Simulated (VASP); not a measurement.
# PaS (P6_3/mmc) in VASP: single point with LDA

Aim: the single point of PaS with LDA.

Everything below comes from runs of VASP 6.6.1. Logs are shortened: lines on timing, memory, paths and dates and some standing lists are left out, and cuts for length are marked.

**1. The cell of the first run**

The structure is hexagonal, space group P6_3/mmc (No. 194). The conventional cell has a = 4.428 Å, b = 4.428 Å, c = 6.171 Å, α = 90.00°, β = 90.00°, γ = 120.00°. Pa (site symmetry -6m2) has 6 S at 2.99 Å and 6 Pa at 4.01 Å within 4.1 Å. S (site symmetry -3m) has 6 Pa at 2.99 Å and 2 S at 3.09 Å within 3.9 Å.

**2. Single point, LDA, collinear spin**

INCAR

```
PREC     = Accurate       # precision mode
ENCUT    = 520            # plane-wave cutoff, eV
EDIFF    = 1E-6           # SCF threshold, eV
ISMEAR   = 0              # smearing method
SIGMA    = 0.05           # smearing width, eV
LREAL    = F              # projectors in reciprocal space
LASPH    = T              # aspherical terms in the spheres
NELM     = 150            # most SCF steps
ALGO     = Fast           # electronic algorithm
ISIF     = 2              # what is computed and relaxed
LWAVE    = F              # write WAVECAR
LCHARG   = F              # write CHGCAR
ISPIN    = 2              # spin polarisation
MAGMOM   = 2 2 0 0        # initial moments
LORBIT   = 11             # projections on sites
LMAXMIX  = 6              # l up to which the mixer works
NBANDS   = 31             # bands
```

KPOINTS

```
regular mesh
0
Gamma
  6 6 4
```

POSCAR

```
PaS
1.0
    4.4277839943      0.0000000000      0.0000000000
   -2.2138919971      3.8345734216      0.0000000000
    0.0000000000      0.0000000000      6.1712468824
Pa S
2 2
Direct
    0.3333333333      0.6666666667      0.2500000000
    0.6666666667      0.3333333333      0.7500000000
    0.0000000000      0.0000000000      0.0000000000
    0.0000000000      0.0000000000      0.5000000000
```

Potentials or basis: VASP PAW LDA potentials, release 64 (Pa, S).

The run is started by

```bash
cat potpaw_LDA.64/Pa/POTCAR potpaw_LDA.64/S/POTCAR > POTCAR
mpirun -np 1 vasp_std > vasp.out
```

OUTCAR:

```text
PREC = Accurate
   ENCUT = 520
   EDIFF = 1E-6
   ISMEAR = 0
   LREAL = F
   LASPH = T
   NELM = 150
   ISIF = 2
   ISPIN = 2
   LORBIT = 11

 ion  position               nearest neighbor table
   1  0.333  0.667  0.250-   3 2.99   4 2.99   3 2.99   4 2.99   3 2.99   4 2.99
   2  0.667  0.333  0.750-   3 2.99   4 2.99   3 2.99   4 2.99   3 2.99   4 2.99
   3  0.000  0.000  0.000-   1 2.99   2 2.99   2 2.99   1 2.99   2 2.99   1 2.99
   4  0.000  0.000  0.500-   1 2.99   2 2.99   2 2.99   1 2.99   2 2.99   1 2.99

  LATTYP: Found a hexagonal cell.
 ALAT       =     4.4277839943
 C/A-ratio  =     1.3937551810

  Lattice vectors:

 A1 = (   4.4277839943,   0.0000000000,   0.0000000000)
 A2 = (  -2.2138919971,   3.8345734216,   0.0000000000)
 A3 = (   0.0000000000,   0.0000000000,   6.1712468824)

Analysis of symmetry for initial positions (statically):
=====================================================================
 Subroutine PRICEL returns:
 Original cell was already a primitive cell.

 Routine SETGRP: Setting up the symmetry group for a
 hexagonal supercell.

 Subroutine GETGRP returns: Found 24 space group operations
 (whereof 12 operations were pure point group operations)
 out of a pool of 24 trial point group operations.

The static configuration has the point symmetry D_3d.
 The point group associated with its full space group is D_6h.

Analysis of symmetry for dynamics (positions and initial velocities):
=====================================================================
 Subroutine PRICEL returns:
 Original cell was already a primitive cell.

 Routine SETGRP: Setting up the symmetry group for a
 hexagonal supercell.

 Subroutine GETGRP returns: Found 24 space group operations
 (whereof 12 operations were pure point group operations)
 out of a pool of 24 trial point group operations.

The dynamic configuration has the point symmetry D_3d.
 The point group associated with its full space group is D_6h.

Analysis of structural, dynamic, and magnetic symmetry:
=====================================================================
 Subroutine PRICEL returns:
 Original cell was already a primitive cell.

 Routine SETGRP: Setting up the symmetry group for a
 hexagonal supercell.

 Subroutine GETGRP returns: Found 24 space group operations
 (whereof 12 operations were pure point group operations)
 out of a pool of 24 trial point group operations.

The overall configuration has the point symmetry D_3d.
 The point group associated with its full space group is D_6h.

 Subroutine INISYM returns: Found 24 space group operations
 (whereof 12 operations are pure point group operations),
 and found     1 'primitive' translations

----------------------------------------------------------------------------------------

                                     Primitive cell

  volume of cell :     104.7795

  direct lattice vectors                    reciprocal lattice vectors
     4.427783994  0.000000000  0.000000000     0.225846609  0.130392600  0.000000000
    -2.213891997  3.834573422  0.000000000     0.000000000  0.260785201  0.000000000
     0.000000000  0.000000000  6.171246882     0.000000000  0.000000000  0.162041808

  length of vectors
     4.427783994  4.427783994  6.171246882     0.260785201  0.260785201  0.162041808

  position of ions in fractional coordinates (direct lattice)
     0.333333333  0.666666667  0.250000000
     0.666666667  0.333333333  0.750000000
     0.000000000  0.000000000  0.000000000
     0.000000000  0.000000000  0.500000000

  ion indices of the primitive-cell ions
   primitive index   ion index
                 1           1
                 2           2
                 3           3
                 4           4

----------------------------------------------------------------------------------------

 KPOINTS: regular mesh

Automatic generation of k-mesh.
 Grid dimensions read from file:
 generate k-points for:    6    6    4

 Generating k-lattice:

  Cartesian coordinates                     Fractional coordinates (reciprocal lattice)
     0.037641101  0.021732100  0.000000000     0.166666667  0.000000000  0.000000000
     0.000000000  0.043464200  0.000000000     0.000000000  0.166666667  0.000000000
     0.000000000  0.000000000  0.040510452     0.000000000  0.000000000  0.250000000

  Length of vectors
     0.043464200  0.043464200  0.040510452

  Shift w.r.t. Gamma in fractional coordinates (k-lattice)
     0.000000000  0.000000000  0.000000000

 Subroutine IBZKPT returns following result:
 ===========================================

 Found     21 irreducible k-points:

 Following reciprocal coordinates:
            Coordinates               Weight
  0.000000  0.000000  0.000000      1.000000
  0.166667  0.000000  0.000000      6.000000
  0.333333  0.000000  0.000000      6.000000
  0.500000  0.000000  0.000000      3.000000
  0.166667  0.166667  0.000000      6.000000
  0.333333  0.166667  0.000000     12.000000
[... 13 lines left out ...]
  0.333333  0.166667  0.500000     12.000000
  0.333333  0.333333  0.500000      2.000000
   k-points           NKPTS =     21   k-points in BZ     NKDIM =     21   number of bands    NBANDS=     31
   number of dos      NEDOS =    301   number of ions     NIONS =      4
   total plane-waves  NPLWV =  62208
   dimension x,y,z NGX =    36 NGY =   36 NGZ =   48
   dimension x,y,z NGXF=    72 NGYF=   72 NGZF=   96
   ions per type =               2   2
   NGX,Y,Z   is equivalent  to a cutoff of  13.52, 13.52, 12.93 a.u.
   NGXF,Y,Z  is equivalent  to a cutoff of  27.03, 27.03, 25.86 a.u.
 SYSTEM =  unknown system
   PREC   = accura    normal or accurate (medium, high low for compatibility)
   ISTART =      0    job   : 0-new  1-cont  2-samecut
   ICHARG =      2    charge: 1-file 2-atom 10-const
   ISPIN  =      2    spin polarized calculation?
   LNONCOLLINEAR =      F non collinear calculations
   LSORBIT =      F    spin-orbit coupling
   LASPH  =      T    aspherical Exc in radial PAW
   ENCUT  =  520.0 eV  38.22 Ry    6.18 a.u.   8.23  8.23 11.47*2*pi/ulx,y,z
   NELM   =    150;   NELMIN=  2; NELMDL= -5     # of ELM steps
   EDIFF  = 0.1E-05   stopping-criterion for ELM
   LREAL  =      F    real-space projection
   EDIFFG = 0.1E-04   stopping-criterion for IOM
   NSW    =      0    number of steps for IOM
   IBRION =     -1    ionic relax: 0-MD 1-quasi-New 2-CG
   NFREE  =      0    steps in history (QN), initial steepest desc. (CG)
   ISIF   =      2    stress and relaxation
   ISYM   =      2    0-nonsym 1-usesym 2-fastsym
   POTIM  = 0.5000    time-step for ionic-motion
   TEBEG  =    0.0;   TEEND  =   0.0 temperature during run
   PSTRESS=    0.0 pullay stress
   NELECT =      38.0000    total number of electrons
   NUPDOWN=      -1.0000    fix difference up-down
   EMIN   =  10.00;   EMAX   =-10.00  energy-range for DOS
   EFERMI =   0.00;   METHOD = LEGACY
   ISMEAR =     0;   SIGMA  =   0.05  broadening in eV -4-tet -1-fermi 0-gaus
   EFERMI_NEDOS =   21; number of points for ismear=-14 and -15
   IALGO  =     68    algorithm
   IMIX   =      4    mixing-type and parameters
     AMIX     =   0.40;   BMIX     =  1.00
     AMIX_MAG =   1.60;   BMIX_MAG =  1.00
  volume/ion in A,a.u.               =      26.19       176.77
  Fermi-wavevector in a.u.,A,eV,Ry     =   1.167465  2.206189 18.544396  1.362975
  Thomas-Fermi vector in A             =   2.303965
   LORBIT       =     11    0 simple, 1 ext, 2 COOP (PROOUT), +10 PAW based schemes
   GGA     = CA    functional components
   LHFCALC =     F    Hartree Fock is set to
   AEXX    =    0.0000 exact exchange contribution
   IVDW    =     0    specifies the selected vdW correction
   LEPSILON=     F    determine dielectric tensor
   LRPA    =     F    only Hartree local field effects (RPA)
 spin polarized calculation
 RMM-DIIS sequential band-by-band and
 Gauss-broadening in eV      SIGMA  =   0.05
  energy-cutoff  :      520.00
  volume of cell :      104.78
 maximum number of plane-waves:      2842
 NGX is ok and might be reduce to    36
   NGX = 17   NGY = 17   NGZ = 23

 number of electron      37.9999998 magnetization       2.6958255

 Free energy of the ion-electron system (eV)
  ---------------------------------------------------
  ext. energy  EPLUGINS =         0.00000000
  ---------------------------------------------------
  free energy    TOTEN  =       -34.13484220 eV

  energy without entropy =      -34.12197612  energy(sigma->0) =      -34.12840916

 E-fermi :   8.4409     XC(G=0): -10.6167

 val. band max:        8.4247177786   @ k =   0.1667   0.0000   0.0000
 cond. band min:       8.4488715274   @ k =   0.1667   0.1667   0.2500
 fundamental gap:      0.0241537488
 Fermi energy:         8.4409117789

 spin component 1

 k-point     1 :       0.0000    0.0000    0.0000
  band No.  band energies     occupation
      1     -34.0672      1.00000
      2     -34.0261      1.00000
      3     -11.1860      1.00000
      4     -10.5739      1.00000
      5     -10.5739      1.00000
      6     -10.4518      1.00000
[... 703 lines left out ...]
     30       9.2006      0.00000
     31       9.4552      0.00000
 Fermi energy:         8.4409117789

 spin component 2

 k-point     1 :       0.0000    0.0000    0.0000
  band No.  band energies     occupation
      1     -33.5514      1.00000
      2     -33.5097      1.00000
      3     -10.7616      1.00000
      4     -10.1376      1.00000
      5     -10.1376      1.00000
      6     -10.0184      1.00000
[... 703 lines left out ...]
     30       9.7145      0.00000
     31       9.8489      0.00000

------------------------ aborting loop because EDIFF is reached ----------------------------------------

  FORCE on cell =-STRESS in cart. coord.  units (eV):
  Direction    XX          YY          ZZ          XY          YZ          ZX
  --------------------------------------------------------------------------------------
  -------------------------------------------------------------------------------------
  Total      -15.8331695    -15.8331695     -6.0824332     -0.0000000     -0.0000000      0.0000000
  in kB     -242.1040415   -242.1040415    -93.0061202     -0.0000000     -0.0000000      0.0000000
  external PRESSURE =    -192.4047344 kB  Pullay stress =       0.0000000 kB

 VOLUME and BASIS-vectors are now :
 -----------------------------------------------------------------------------
  energy-cutoff  :      520.00
  volume of cell :      104.78
      direct lattice vectors                 reciprocal lattice vectors
     4.427783994  0.000000000  0.000000000     0.225846609  0.130392600  0.000000000
    -2.213891997  3.834573422  0.000000000     0.000000000  0.260785201  0.000000000
     0.000000000  0.000000000  6.171246882     0.000000000  0.000000000  0.162041808

 POSITION                                       TOTAL-FORCE (eV/Angst)
 -----------------------------------------------------------------------------------
     -0.00000      2.55638      1.54281        -0.000000      0.000000      0.000000
      2.21389      1.27819      4.62844         0.000000     -0.000000      0.000000
      0.00000      0.00000      0.00000         0.000000      0.000000      0.000000
      0.00000      0.00000      3.08562         0.000000      0.000000      0.000000
 -----------------------------------------------------------------------------------
    total drift:                               -0.000000      0.000000     -0.000000

  FREE ENERGIE OF THE ION-ELECTRON SYSTEM (eV)
  ---------------------------------------------------
  free  energy   TOTEN  =       -34.1348421987 eV

  energy  without entropy=      -34.1219761187  energy(sigma->0) =      -34.12840916

 total charge

# of ion       s       p       d       f       tot
--------------------------------------------------
    1        2.105   5.821   0.933   1.513  10.372
    2        2.105   5.821   0.933   1.513  10.372
    3        1.326   2.346   0.000   0.000   3.672
    4        1.326   2.346   0.000   0.000   3.672
--------------------------------------------------
tot          6.862  16.335   1.865   3.026  28.088

 magnetization (x)

# of ion       s       p       d       f       tot
--------------------------------------------------
    1        0.012   0.015   0.121   0.941   1.088
    2        0.012   0.015   0.121   0.941   1.088
    3       -0.002  -0.022   0.000   0.000  -0.023
    4       -0.002  -0.022   0.000   0.000  -0.023
--------------------------------------------------
tot          0.020  -0.013   0.242   1.881   2.130
```

It took 10 min on 1 thread of AMD EPYC 7R43 (Zen 3), shared host; peak memory 0.24 GiB.

What came out:

```
Free energy                                           : -34.1348 eV
Pressure                                              : -19.2 GPa
Net moment                                            : 2.70 μB per cell
Site moments                                          : Pa +1.09; S -0.02 μB
Valence electrons inside the program's atomic spheres : Pa 10.37; S 3.67
```

Caveat: the stress differs along the axes, from -24 to -9 GPa; spin-orbit coupling is left out, which moves the levels of the heavy elements.
